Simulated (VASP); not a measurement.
# PbO2 in VASP: further runs

PbO2 is run at these levels: PBEsol; tasks: single point.

Program: VASP 6.6.1. These are calculated values, not measurements. Logs are shortened: lines on timing, memory, paths and dates and some standing lists are left out, and cuts for length are marked.

### 1 The cell of the first run

The structure is cubic, space group Fm-3m (No. 225). The conventional cell has a = 5.346 Å, b = 5.346 Å, c = 5.346 Å, α = 90.00°, β = 90.00°, γ = 90.00°. Within 3.1 Å of Pb (site symmetry m-3m) lie 8 O at 2.32 Å. O (site symmetry -43m) has 4 Pb at 2.32 Å and 6 O at 2.67 Å within 3.1 Å.

### 2 Single point, PBEsol (strained)

The input, INCAR:

```
SYSTEM = PbO2
  PREC = Accurate
  ENCUT = 520
  EDIFF = 1E-6
  ISMEAR = 0
  SIGMA = 0.1
  LREAL = .FALSE.
  LASPH = .TRUE.
  NELM = 100
  ALGO = Normal
  ISIF = 2
  LWAVE = .FALSE.
  LCHARG = .TRUE.
  GGA = PS
  LELF = .TRUE.
  LVHAR = .TRUE.
  NBANDS = 20
```

The input, KPOINTS:

```
regular mesh
0
G
  14 14 14
  0 0 0
```

The input, POSCAR:

```
PbO2
1.0
    0.0000000000      2.6731347254      2.6731347254
    2.6731347254      0.0000000000      2.6731347254
    2.6731347254      2.6731347254      0.0000000000
Pb O
1 2
Direct
    0.0000000000      0.0000000000      0.0000000000
    0.2500000000      0.2500000000      0.2500000000
    0.7500000000      0.7500000000      0.7500000000
```

Potentials or basis: VASP PAW PBE potentials, release 64 (Pb_d, O).

The run is started by

```bash
cat potpaw_PBE.64/Pb_d/POTCAR potpaw_PBE.64/O/POTCAR > POTCAR
mpirun -np 1 vasp_std > vasp.out
```

OUTCAR:

```text
SYSTEM = PbO2
   PREC = Accurate
   ENCUT = 520
   EDIFF = 1E-6
   ISMEAR = 0
   LREAL = .FALSE.
   LASPH = .TRUE.
   NELM = 100
   ISIF = 2
   GGA = PS

 ion  position               nearest neighbor table
   1  0.000  0.000  0.000-   3 2.32   3 2.32   3 2.32   2 2.32   3 2.32   2 2.32   2 2.32   2 2.32

   2  0.250  0.250  0.250-   1 2.32   1 2.32   1 2.32   1 2.32
   3  0.750  0.750  0.750-   1 2.32   1 2.32   1 2.32   1 2.32

  LATTYP: Found a face centered cubic cell.
 ALAT       =     5.3462694508

  Lattice vectors:

 A1 = (   0.0000000000,   2.6731347254,   2.6731347254)
 A2 = (   2.6731347254,   0.0000000000,   2.6731347254)
 A3 = (   2.6731347254,   2.6731347254,   0.0000000000)

Analysis of symmetry for initial positions (statically):
=====================================================================
 Subroutine PRICEL returns:
 Original cell was already a primitive cell.

 Routine SETGRP: Setting up the symmetry group for a
 face centered cubic supercell.

 Subroutine GETGRP returns: Found 48 space group operations
 (whereof 48 operations were pure point group operations)
 out of a pool of 48 trial point group operations.

The static configuration has the point symmetry O_h .

Analysis of symmetry for dynamics (positions and initial velocities):
=====================================================================
 Subroutine PRICEL returns:
 Original cell was already a primitive cell.

 Routine SETGRP: Setting up the symmetry group for a
 face centered cubic supercell.

 Subroutine GETGRP returns: Found 48 space group operations
 (whereof 48 operations were pure point group operations)
 out of a pool of 48 trial point group operations.

The dynamic configuration has the point symmetry O_h .

 Subroutine INISYM returns: Found 48 space group operations
 (whereof 48 operations are pure point group operations),
 and found     1 'primitive' translations

----------------------------------------------------------------------------------------

                                     Primitive cell

  volume of cell :      38.2026

  direct lattice vectors                    reciprocal lattice vectors
     0.000000000  2.673134725  2.673134725    -0.187046315  0.187046315  0.187046315
     2.673134725  0.000000000  2.673134725     0.187046315 -0.187046315  0.187046315
     2.673134725  2.673134725  0.000000000     0.187046315  0.187046315 -0.187046315

  length of vectors
     3.780383383  3.780383383  3.780383383     0.323973721  0.323973721  0.323973721

  position of ions in fractional coordinates (direct lattice)
     0.000000000  0.000000000  0.000000000
     0.250000000  0.250000000  0.250000000
     0.750000000  0.750000000  0.750000000

  ion indices of the primitive-cell ions
   primitive index   ion index
                 1           1
                 2           2
                 3           3

----------------------------------------------------------------------------------------

 KPOINTS: regular mesh

Automatic generation of k-mesh.
 Grid dimensions read from file:
 generate k-points for:   14   14   14

 Generating k-lattice:

  Cartesian coordinates                     Fractional coordinates (reciprocal lattice)
    -0.013360451  0.013360451  0.013360451     0.071428571  0.000000000  0.000000000
     0.013360451 -0.013360451  0.013360451     0.000000000  0.071428571  0.000000000
     0.013360451  0.013360451 -0.013360451     0.000000000  0.000000000  0.071428571

  Length of vectors
     0.023140980  0.023140980  0.023140980

  Shift w.r.t. Gamma in fractional coordinates (k-lattice)
     0.000000000  0.000000000  0.000000000

 Subroutine IBZKPT returns following result:
 ===========================================

 Found    104 irreducible k-points:

 Following reciprocal coordinates:
            Coordinates               Weight
  0.000000  0.000000  0.000000      1.000000
  0.071429  0.000000  0.000000      8.000000
  0.142857  0.000000  0.000000      8.000000
  0.214286  0.000000  0.000000      8.000000
  0.285714  0.000000  0.000000      8.000000
  0.357143  0.000000  0.000000      8.000000
[... 16 lines left out ...]
  0.214286  0.142857  0.000000     24.000000
  0.285714  0.142857  0.000000     24.000000
 [... further k-points ...]
   k-points           NKPTS =    104   k-points in BZ     NKDIM =    104   number of bands    NBANDS=     20
   number of dos      NEDOS =    301   number of ions     NIONS =      3
   total plane-waves  NPLWV =  21952
   dimension x,y,z NGX =    28 NGY =   28 NGZ =   28
   dimension x,y,z NGXF=    56 NGYF=   56 NGZF=   56
   ions per type =               1   2
   NGX,Y,Z   is equivalent  to a cutoff of  12.31, 12.31, 12.31 a.u.
   NGXF,Y,Z  is equivalent  to a cutoff of  24.63, 24.63, 24.63 a.u.
 SYSTEM =  PbO2
   PREC   = accura    normal or accurate (medium, high low for compatibility)
   ISTART =      0    job   : 0-new  1-cont  2-samecut
   ICHARG =      2    charge: 1-file 2-atom 10-const
   ISPIN  =      1    spin polarized calculation?
   LNONCOLLINEAR =      F non collinear calculations
   LSORBIT =      F    spin-orbit coupling
   LASPH  =      T    aspherical Exc in radial PAW
   ENCUT  =  520.0 eV  38.22 Ry    6.18 a.u.   7.03  7.03  7.03*2*pi/ulx,y,z
   NELM   =    100;   NELMIN=  2; NELMDL= -5     # of ELM steps
   EDIFF  = 0.1E-05   stopping-criterion for ELM
   LREAL  =      F    real-space projection
   EDIFFG = 0.1E-04   stopping-criterion for IOM
   NSW    =      0    number of steps for IOM
   IBRION =     -1    ionic relax: 0-MD 1-quasi-New 2-CG
   NFREE  =      0    steps in history (QN), initial steepest desc. (CG)
   ISIF   =      2    stress and relaxation
   ISYM   =      2    0-nonsym 1-usesym 2-fastsym
   POTIM  = 0.5000    time-step for ionic-motion
   TEBEG  =    0.0;   TEEND  =   0.0 temperature during run
   PSTRESS=    0.0 pullay stress
   NELECT =      26.0000    total number of electrons
   NUPDOWN=      -1.0000    fix difference up-down
   EMIN   =  10.00;   EMAX   =-10.00  energy-range for DOS
   EFERMI =   0.00;   METHOD = LEGACY
   ISMEAR =     0;   SIGMA  =   0.10  broadening in eV -4-tet -1-fermi 0-gaus
   EFERMI_NEDOS =   21; number of points for ismear=-14 and -15
   IALGO  =     38    algorithm
   IMIX   =      4    mixing-type and parameters
     AMIX     =   0.40;   BMIX     =  1.00
     AMIX_MAG =   1.60;   BMIX_MAG =  1.00
  volume/ion in A,a.u.               =      12.73        85.93
  Fermi-wavevector in a.u.,A,eV,Ry     =   1.440020  2.721243 28.213813  2.073657
  Thomas-Fermi vector in A             =   2.558810
   LORBIT       =      0    0 simple, 1 ext, 2 COOP (PROOUT), +10 PAW based schemes
   GGA     = PS    functional components
   LHFCALC =     F    Hartree Fock is set to
   AEXX    =    0.0000 exact exchange contribution
   IVDW    =     0    specifies the selected vdW correction
   LEPSILON=     F    determine dielectric tensor
   LRPA    =     F    only Hartree local field effects (RPA)
 non-spin polarized calculation
 Gauss-broadening in eV      SIGMA  =   0.10
  energy-cutoff  :      520.00
  volume of cell :       38.20
 maximum number of plane-waves:      1056
   NGX = 13   NGY = 13   NGZ = 13

 number of electron      26.0000010 magnetization

 Free energy of the ion-electron system (eV)
  ---------------------------------------------------
  ext. energy  EPLUGINS =         0.00000000
  ---------------------------------------------------
  free energy    TOTEN  =       -16.79409871 eV

  energy without entropy =      -16.79109040  energy(sigma->0) =      -16.79259456

 E-fermi :   5.9082     XC(G=0): -11.5962

 val. band max:        5.8819415084   @ k =  -0.3571   0.5000   0.1429
 cond. band min:       5.9219721458   @ k =  -0.2857   0.5000   0.2143
 fundamental gap:      0.0400306374
 Fermi energy:         5.9081904471

 k-point     1 :       0.0000    0.0000    0.0000
  band No.  band energies     occupation
      1     -12.8281      2.00000
      2      -9.7666      2.00000
      3      -9.7666      2.00000
      4      -9.7666      2.00000
      5      -9.7362      2.00000
      6      -9.4845      2.00000
[... 12 lines left out ...]
     19      21.4740      0.00000
     20      21.4740      0.00000

 k-point     2 :       0.0714    0.0000    0.0000
  band No.  band energies     occupation
      1     -12.7833      2.00000
      2     -10.1752      2.00000
      3      -9.7593      2.00000
      4      -9.7593      2.00000
      5      -9.4852      2.00000
      6      -9.4852      2.00000
[... 12 lines left out ...]
     19      21.4297      0.00000
     20      21.4297      0.00000

 k-point     3 :       0.1429    0.0000    0.0000
  band No.  band energies     occupation
      1     -12.6556      2.00000
      2     -10.5581      2.00000
      3      -9.7399      2.00000
      4      -9.7399      2.00000
      5      -9.4858      2.00000
      6      -9.4858      2.00000
[... 12 lines left out ...]
     19      21.3248      0.00000
     20      21.3248      0.00000

 k-point     4 :       0.2143    0.0000    0.0000
  band No.  band energies     occupation
      1     -12.4705      2.00000
      2     -10.8674      2.00000
      3      -9.7158      2.00000
      4      -9.7158      2.00000
      5      -9.4823      2.00000
      6      -9.4823      2.00000
[... 12 lines left out ...]
     19      21.2112      0.00000
     20      21.2112      0.00000

 k-point     5 :       0.2857    0.0000    0.0000
  band No.  band energies     occupation
      1     -12.2803      2.00000
      2     -11.0629      2.00000
      3      -9.6960      2.00000
      4      -9.6960      2.00000
      5      -9.4707      2.00000
      6      -9.4707      2.00000
[... 12 lines left out ...]
     19      21.1194      0.00000
     20      21.1194      0.00000
[... 353 lines left out ...]
      6      -9.4812      2.00000
[... 12 lines left out ...]
     19      21.2986      0.00000
     20      21.4301      0.00000

 k-point    22 :       0.1429    0.1429    0.0000
  band No.  band energies     occupation
      1     -12.5929      2.00000
      2     -10.7092      2.00000
      3      -9.7153      2.00000
      4      -9.7153      2.00000
      5      -9.5072      2.00000
      6      -9.4706      2.00000
[... 12 lines left out ...]
     19      21.1568      0.00000
     20      21.5413      0.00000

 k-point    23 :       0.2143    0.1429    0.0000
  band No.  band energies     occupation
      1     -12.4462      2.00000
      2     -10.9473      2.00000
      3      -9.6889      2.00000
      4      -9.6840      2.00000
      5      -9.5159      2.00000
      6      -9.4635      2.00000
[... 12 lines left out ...]
     19      21.5483      0.00000
     20      21.5897      0.00000

 k-point    24 :       0.2857    0.1429    0.0000
  band No.  band energies     occupation
      1     -12.2584      2.00000
      2     -11.1665      2.00000
      3      -9.6643      2.00000
      4      -9.6393      2.00000
      5      -9.5123      2.00000
      6      -9.4533      2.00000
[... 12 lines left out ...]
     19      21.5343      0.00000
     20      22.4863      0.00000

 [... further k-points ...]

------------------------ aborting loop because EDIFF is reached ----------------------------------------

  FORCE on cell =-STRESS in cart. coord.  units (eV):
  Direction    XX          YY          ZZ          XY          YZ          ZX
  --------------------------------------------------------------------------------------
  -------------------------------------------------------------------------------------
  Total       -0.2930271     -0.2930271     -0.2930271      0.0000000      0.0000000      0.0000000
  in kB      -12.2892649    -12.2892649    -12.2892649      0.0000000      0.0000000      0.0000000
  external PRESSURE =     -12.2892649 kB  Pullay stress =       0.0000000 kB

 VOLUME and BASIS-vectors are now :
 -----------------------------------------------------------------------------
  energy-cutoff  :      520.00
  volume of cell :       38.20
      direct lattice vectors                 reciprocal lattice vectors
     0.000000000  2.673134725  2.673134725    -0.187046315  0.187046315  0.187046315
     2.673134725  0.000000000  2.673134725     0.187046315 -0.187046315  0.187046315
     2.673134725  2.673134725  0.000000000     0.187046315  0.187046315 -0.187046315

 POSITION                                       TOTAL-FORCE (eV/Angst)
 -----------------------------------------------------------------------------------
      0.00000      0.00000      0.00000        -0.000000     -0.000000     -0.000000
      1.33657      1.33657      1.33657        -0.000000     -0.000000     -0.000000
      4.00970      4.00970      4.00970         0.000000      0.000000      0.000000
 -----------------------------------------------------------------------------------
    total drift:                                0.000000     -0.000000      0.000000

  FREE ENERGIE OF THE ION-ELECTRON SYSTEM (eV)
  ---------------------------------------------------
  free  energy   TOTEN  =       -16.7940987146 eV

  energy  without entropy=      -16.7910903960  energy(sigma->0) =      -16.79259456
```

It took 29 s on 1 thread of Intel Xeon 6975P-C (Granite Rapids), shared host; peak memory 0.2 GiB.

What came out:

```
Free energy            : -16.7941 eV
Pressure               : -1.2 GPa
Band gap on the k mesh : zero (bands 13 and 14 overlap by 1.30 eV)
```

Caveat: the cell differs from its parent crystal (strained); the PAW data sets were made with another functional, which shifts forces and pressure a little; spin-orbit coupling is left out, which moves the levels of the heavy elements.

(Continued in part 2 of 2.)

The gap in the log of VASP goes by the Fermi energy; the results here count the filled bands.